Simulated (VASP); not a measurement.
# GaCo (Cm) in VASP: a series of runs

GaCo is run at these levels: PBEsol; tasks: single point.

All numbers are computed with VASP 6.6.1; they aren't measurements. Logs are shortened: lines on timing, memory, paths and dates and some standing lists are left out, and cuts for length are marked.

## Step 1: The cell of the first run

The structure is monoclinic, space group Cm (No. 8). The conventional cell has a = 4.077 Å, b = 4.077 Å, c = 2.883 Å, α = 90.00°, β = 90.00°, γ = 90.00°. Within 2.9 Å of Ga (site symmetry m) lie 8 Co at 2.22 to 2.78 Å and 6 Ga at 2.88 Å. Co (site symmetry m) has 8 Ga at 2.22 to 2.78 Å and 6 Co at 2.88 Å within 2.9 Å.

## Step 2: Single point, PBEsol (atom 2 (Co) moved by (-0.200, -0.200) A along [1 1 0] and z)

Contents of INCAR:

```
PREC = Accurate ; ENCUT = 520
EDIFF = 1E-6 ; ISMEAR = 0
SIGMA = 0.15 ; LREAL = False
LASPH = True ; NELM = 80
ALGO = Fast ; ISIF = 2
LWAVE = False ; LCHARG = True
GGA = PS ; LELF = True
LVHAR = True ; NBANDS = 18
```

Contents of KPOINTS:

```
regular mesh
0
Gamma
  16 16 16
```

Contents of POSCAR:

```
GaCo
1.0
    2.8831000000      0.0000000000      0.0000000000
    0.0000000000      2.8831000000      0.0000000000
    0.0000000000      0.0000000000      2.8831000000
Ga Co
1 1
Direct
    0.5000000000      0.5000000000      0.5000000000
   -0.0490518387     -0.0490518387     -0.0693697756
```

Potentials or basis: VASP PAW PBE potentials, release 64 (Ga_d, Co).

Started as:

```console
$ cat potpaw_PBE.64/Ga_d/POTCAR potpaw_PBE.64/Co/POTCAR > POTCAR
$ mpirun -np 1 vasp_std > vasp.out
```

OUTCAR:

```text
PREC = Accurate
   ENCUT = 520
   EDIFF = 1E-6
   ISMEAR = 0
   LREAL = False
   LASPH = True
   NELM = 80
   ISIF = 2
   GGA = PS

 ion  position               nearest neighbor table
   1  0.500  0.500  0.500-   2 2.22   2 2.40   2 2.40   2 2.46   2 2.56   2 2.63   2 2.63   2 2.78

   2  0.951  0.951  0.931-   1 2.22   1 2.40   1 2.40   1 2.46   1 2.56   1 2.63   1 2.63   1 2.78

  LATTYP: Found a simple cubic cell.
 ALAT       =     2.8831000000

  Lattice vectors:

 A1 = (   2.8831000000,   0.0000000000,   0.0000000000)
 A2 = (   0.0000000000,   2.8831000000,   0.0000000000)
 A3 = (   0.0000000000,   0.0000000000,   2.8831000000)

Analysis of symmetry for initial positions (statically):
=====================================================================
 Subroutine PRICEL returns:
 Original cell was already a primitive cell.

 Routine SETGRP: Setting up the symmetry group for a
 simple cubic supercell.

 Subroutine GETGRP returns: Found  2 space group operations
 (whereof  2 operations were pure point group operations)
 out of a pool of 48 trial point group operations.

The static configuration has the point symmetry C_1h.

Analysis of symmetry for dynamics (positions and initial velocities):
=====================================================================
 Subroutine PRICEL returns:
 Original cell was already a primitive cell.

 Routine SETGRP: Setting up the symmetry group for a
 simple cubic supercell.

 Subroutine GETGRP returns: Found  2 space group operations
 (whereof  2 operations were pure point group operations)
 out of a pool of 48 trial point group operations.

The dynamic configuration has the point symmetry C_1h.

 Subroutine INISYM returns: Found  2 space group operations
 (whereof  2 operations are pure point group operations),
 and found     1 'primitive' translations

----------------------------------------------------------------------------------------

                                     Primitive cell

  volume of cell :      23.9651

  direct lattice vectors                    reciprocal lattice vectors
     2.883100000  0.000000000  0.000000000     0.346848878  0.000000000  0.000000000
     0.000000000  2.883100000  0.000000000     0.000000000  0.346848878  0.000000000
     0.000000000  0.000000000  2.883100000     0.000000000  0.000000000  0.346848878

  length of vectors
     2.883100000  2.883100000  2.883100000     0.346848878  0.346848878  0.346848878

  position of ions in fractional coordinates (direct lattice)
     0.500000000  0.500000000  0.500000000
     0.950948161  0.950948161  0.930630224

  ion indices of the primitive-cell ions
   primitive index   ion index
                 1           1
                 2           2

----------------------------------------------------------------------------------------

 KPOINTS: regular mesh

Automatic generation of k-mesh.
 Grid dimensions read from file:
 generate k-points for:   16   16   16

 Generating k-lattice:

  Cartesian coordinates                     Fractional coordinates (reciprocal lattice)
     0.021678055  0.000000000  0.000000000     0.062500000  0.000000000  0.000000000
     0.000000000  0.021678055  0.000000000     0.000000000  0.062500000  0.000000000
     0.000000000  0.000000000  0.021678055     0.000000000  0.000000000  0.062500000

  Length of vectors
     0.021678055  0.021678055  0.021678055

  Shift w.r.t. Gamma in fractional coordinates (k-lattice)
     0.000000000  0.000000000  0.000000000

 Subroutine IBZKPT returns following result:
 ===========================================

 Found   1098 irreducible k-points:

 Following reciprocal coordinates:
            Coordinates               Weight
  0.000000  0.000000  0.000000      1.000000
  0.062500  0.000000  0.000000      4.000000
  0.000000  0.000000  0.062500      2.000000
  0.125000  0.000000  0.000000      4.000000
  0.000000  0.000000  0.125000      2.000000
  0.187500  0.000000  0.000000      4.000000
[... 16 lines left out ...]
  0.000000  0.125000  0.062500      4.000000
  0.062500  0.000000  0.125000      4.000000
 [... further k-points ...]
   k-points           NKPTS =   1098   k-points in BZ     NKDIM =   1098   number of bands    NBANDS=     18
   number of dos      NEDOS =    301   number of ions     NIONS =      2
   total plane-waves  NPLWV =  13824
   dimension x,y,z NGX =    24 NGY =   24 NGZ =   24
   dimension x,y,z NGXF=    48 NGYF=   48 NGZF=   48
   ions per type =               1   1
   NGX,Y,Z   is equivalent  to a cutoff of  13.84, 13.84, 13.84 a.u.
   NGXF,Y,Z  is equivalent  to a cutoff of  27.68, 27.68, 27.68 a.u.
 SYSTEM =  unknown system
   PREC   = accura    normal or accurate (medium, high low for compatibility)
   ISTART =      0    job   : 0-new  1-cont  2-samecut
   ICHARG =      2    charge: 1-file 2-atom 10-const
   ISPIN  =      1    spin polarized calculation?
   LNONCOLLINEAR =      F non collinear calculations
   LSORBIT =      F    spin-orbit coupling
   LASPH  =      T    aspherical Exc in radial PAW
   ENCUT  =  520.0 eV  38.22 Ry    6.18 a.u.   5.36  5.36  5.36*2*pi/ulx,y,z
   NELM   =     80;   NELMIN=  2; NELMDL= -5     # of ELM steps
   EDIFF  = 0.1E-05   stopping-criterion for ELM
   LREAL  =      F    real-space projection
   EDIFFG = 0.1E-04   stopping-criterion for IOM
   NSW    =      0    number of steps for IOM
   IBRION =     -1    ionic relax: 0-MD 1-quasi-New 2-CG
   NFREE  =      0    steps in history (QN), initial steepest desc. (CG)
   ISIF   =      2    stress and relaxation
   ISYM   =      2    0-nonsym 1-usesym 2-fastsym
   POTIM  = 0.5000    time-step for ionic-motion
   TEBEG  =    0.0;   TEEND  =   0.0 temperature during run
   PSTRESS=    0.0 pullay stress
   NELECT =      22.0000    total number of electrons
   NUPDOWN=      -1.0000    fix difference up-down
   EMIN   =  10.00;   EMAX   =-10.00  energy-range for DOS
   EFERMI =   0.00;   METHOD = LEGACY
   ISMEAR =     0;   SIGMA  =   0.15  broadening in eV -4-tet -1-fermi 0-gaus
   EFERMI_NEDOS =   21; number of points for ismear=-14 and -15
   IALGO  =     68    algorithm
   IMIX   =      4    mixing-type and parameters
     AMIX     =   0.40;   BMIX     =  1.00
     AMIX_MAG =   1.60;   BMIX_MAG =  1.00
  volume/ion in A,a.u.               =      11.98        80.86
  Fermi-wavevector in a.u.,A,eV,Ry     =   1.591070  3.006687 34.443210  2.531504
  Thomas-Fermi vector in A             =   2.689667
   LORBIT       =      0    0 simple, 1 ext, 2 COOP (PROOUT), +10 PAW based schemes
   GGA     = PS    functional components
   LHFCALC =     F    Hartree Fock is set to
   AEXX    =    0.0000 exact exchange contribution
   IVDW    =     0    specifies the selected vdW correction
   LEPSILON=     F    determine dielectric tensor
   LRPA    =     F    only Hartree local field effects (RPA)
 non-spin polarized calculation
 RMM-DIIS sequential band-by-band and
 Gauss-broadening in eV      SIGMA  =   0.15
  energy-cutoff  :      520.00
  volume of cell :       23.97
 maximum number of plane-waves:       662
 NGX is ok and might be reduce to    24
   NGX = 11   NGY = 11   NGZ = 11

 number of electron      22.0000014 magnetization

 Free energy of the ion-electron system (eV)
  ---------------------------------------------------
  ext. energy  EPLUGINS =         0.00000000
  ---------------------------------------------------
  free energy    TOTEN  =       -11.49848419 eV

  energy without entropy =      -11.48436816  energy(sigma->0) =      -11.49142618

 E-fermi :   9.4944     XC(G=0): -13.2933

 val. band max:        9.4866980539   @ k =   0.5000   0.3125   0.0000
 cond. band min:       9.4948597751   @ k =  -0.4375  -0.4375   0.1250
 fundamental gap:      0.0081617212
 Fermi energy:         9.4944469430

 k-point     1 :       0.0000    0.0000    0.0000
  band No.  band energies     occupation
      1      -5.5583      2.00000
      2      -5.5577      2.00000
      3      -5.2450      2.00000
      4      -5.1983      2.00000
      5      -5.1939      2.00000
      6      -2.5096      2.00000
[... 10 lines left out ...]
     17      21.5238      0.00000
     18      32.4576      0.00000

 k-point     2 :       0.0625    0.0000    0.0000
  band No.  band energies     occupation
      1      -5.5561      2.00000
      2      -5.5475      2.00000
      3      -5.2475      2.00000
      4      -5.2007      2.00000
      5      -5.1964      2.00000
      6      -2.4362      2.00000
[... 10 lines left out ...]
     17      21.9725      0.00000
     18      31.8261      0.00000

 k-point     3 :       0.0000    0.0000    0.0625
  band No.  band energies     occupation
      1      -5.5565      2.00000
      2      -5.5473      2.00000
      3      -5.2470      2.00000
      4      -5.2024      2.00000
      5      -5.1950      2.00000
      6      -2.4363      2.00000
[... 10 lines left out ...]
     17      21.8919      0.00000
     18      31.9757      0.00000

 k-point     4 :       0.1250    0.0000    0.0000
  band No.  band energies     occupation
      1      -5.5511      2.00000
      2      -5.5178      2.00000
      3      -5.2552      2.00000
      4      -5.2115      2.00000
      5      -5.1986      2.00000
      6      -2.2157      2.00000
[... 375 lines left out ...]
      4      -5.2132      2.00000
      5      -5.2033      2.00000
      6      -2.1427      2.00000
[... 10 lines left out ...]
     17      23.5769      0.00000
     18      29.1765      0.00000

 k-point    23 :       0.0000    0.1250    0.0625
  band No.  band energies     occupation
      1      -5.5434      2.00000
      2      -5.5126      2.00000
      3      -5.2560      2.00000
      4      -5.2141      2.00000
      5      -5.2030      2.00000
      6      -2.1428      2.00000
[... 10 lines left out ...]
     17      23.5571      0.00000
     18      29.2563      0.00000

 k-point    24 :       0.0625    0.0000    0.1250
  band No.  band energies     occupation
      1      -5.5434      2.00000
      2      -5.5130      2.00000
      3      -5.2547      2.00000
      4      -5.2161      2.00000
      5      -5.2020      2.00000
      6      -2.1431      2.00000
[... 10 lines left out ...]
     17      23.4417      0.00000
     18      29.2423      0.00000

 [... further k-points ...]
[... 5 lines left out ...]
  --------------------------------------------------------------------------------------
  -------------------------------------------------------------------------------------
  Total       -0.1517419     -0.1517419     -0.3746578      0.6041897      0.7899981      0.7899981
  in kB      -10.1446485    -10.1446485    -25.0476086     40.3928745     52.8150278     52.8150246
  external PRESSURE =     -15.1123019 kB  Pullay stress =       0.0000000 kB

 VOLUME and BASIS-vectors are now :
 -----------------------------------------------------------------------------
  energy-cutoff  :      520.00
  volume of cell :       23.97
      direct lattice vectors                 reciprocal lattice vectors
     2.883100000  0.000000000  0.000000000     0.346848878  0.000000000  0.000000000
     0.000000000  2.883100000  0.000000000     0.000000000  0.346848878  0.000000000
     0.000000000  0.000000000  2.883100000     0.000000000  0.000000000  0.346848878

 POSITION                                       TOTAL-FORCE (eV/Angst)
 -----------------------------------------------------------------------------------
      1.44155      1.44155      1.44155        -1.052911     -1.052911     -1.363249
      2.74168      2.74168      2.68310         1.052911      1.052911      1.363249
 -----------------------------------------------------------------------------------
    total drift:                                0.000074      0.000074      0.000104

  FREE ENERGIE OF THE ION-ELECTRON SYSTEM (eV)
  ---------------------------------------------------
  free  energy   TOTEN  =       -11.4984841939 eV

  energy  without entropy=      -11.4843681620  energy(sigma->0) =      -11.49142618
```

Run time: 9.5 min. Hardware: 1 thread of AMD EPYC 7R13 (Zen 3), shared host; peak memory 0.53 GiB.

What came out:

| Quantity | Value |
| --- | --- |
| Free energy | -11.4985 eV |
| Pressure | -1.5 GPa |
| Largest force | 2.019 eV/Å |
| Band gap on the k mesh | zero (bands 11 and 12 overlap by 1.46 eV) |

Forces in eV/Å, atoms in the order of the input:
```
Ga  -1.053 -1.053 -1.363
Co   1.053  1.053  1.363
```

Levels at points of the mesh, in eV from the Fermi level:
| k point | band 7 | band 8 | band 9 | band 10 | band 11 | band 12 | band 13 | band 14 | band 15 | band 16 |
| --- | --- | --- | --- | --- | --- | --- | --- | --- | --- | --- |
| (0.00, 0.00, 0.00) | -2.62 | -2.60 | -0.79 | -0.72 | -0.71 | 5.37 | 5.38 | 5.51 | 10.89 | 11.00 |
| (0.50, 0.00, 0.00) | -6.76 | -2.30 | -1.73 | -1.64 | -0.68 | 0.10 | 9.95 | 10.29 | 12.12 | 12.49 |
| (0.00, 0.00, 0.50) | -6.73 | -2.32 | -1.72 | -1.66 | -0.70 | 0.13 | 10.08 | 10.24 | 11.99 | 12.66 |
| (0.50, 0.50, 0.00) | -3.30 | -3.13 | -2.24 | -1.18 | -1.14 | -0.26 | 2.24 | 3.13 | 11.76 | 15.31 |
| (0.00, 0.50, 0.50) | -3.37 | -3.10 | -2.16 | -1.23 | -1.16 | -0.25 | 2.23 | 3.12 | 11.72 | 15.25 |
| (0.50, 0.50, 0.50) | -4.03 | -4.02 | -0.22 | -0.21 | 0.68 | 3.17 | 3.45 | 3.70 | 5.03 | 5.26 |

Caveat: the cell differs from its parent crystal (atom 2 (Co) moved by (-0.200, -0.200) A along [1 1 0] and z); the PAW data sets were made with another functional, which shifts forces and pressure a little; the run has no spin polarisation. Spin polarisation is off, so any magnetic state and its effect on volume and gap are missing.

(Continued in part 2 of 2.)
